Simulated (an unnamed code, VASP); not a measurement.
## One calculation of InSb, two programs

```
In Sb
1.0
    -0.06991    3.27519    3.27519
     3.27519   -0.06991    3.27519
     3.27519    3.27519   -0.06991
In Sb
1 1
Direct
  0.99826 0.99826 0.99826
  0.25174 0.25174 0.25174
```

Change from the starting cell: epitaxial_111 strain +2.0%.

Alike in both runs: task single point; functional r2SCAN; k mesh 6 × 6 × 6; occupations fermi-dirac, width 0.02 eV; no spin polarisation.

|  | VASP | unnamed code |
| --- | --- | --- |
| version | VASP 6.6.1 | unnamed code |
| potentials or method | VASP PAW PBE potentials, release 64 (In_d, Sb) | plane waves, PAW |
| plane-wave cutoff (eV) | 520 | 500 |
| valence electrons in the cell | 18 | 28 |

```tsv
	VASP	unnamed code	unnamed code less VASP
pressure (GPa)	-1.1	-1.1	+0.01
traceless stress, the component that is largest in VASP (GPa)	0.55	0.55	-0.002
```

VASP's potentials were made for PBE, not for r2SCAN. With one functional, cell and mesh, what is left measures potentials, basis and numerics. VASP's potentials hold 18 valence electrons a cell and the unnamed code's 28, so a difference there can come from the potentials and not from the codes.

Neither program's run includes spin-orbit coupling.

Time and hardware:

|  | VASP | unnamed code |
| --- | --- | --- |
| wall time | not given | 4.5 s |
| run on | 1 core | 2 threads |
| processor | Intel Xeon Platinum 8259CL (Skylake/Cascade Lake) | AMD EPYC 7R13 (Zen 3) |
| launch command | `mpirun -np 1 vasp_std > vasp.out` | `dft run input.yaml --threads 2 --pin off --max-ram 29491MiB --backend cpu --events-out ev --progress --plain --runs-dir out` |

Each time is that of a single run on a host shared with other jobs, which can slow it. A run may also have computed things that aren't shown. The unnamed code was a development build.
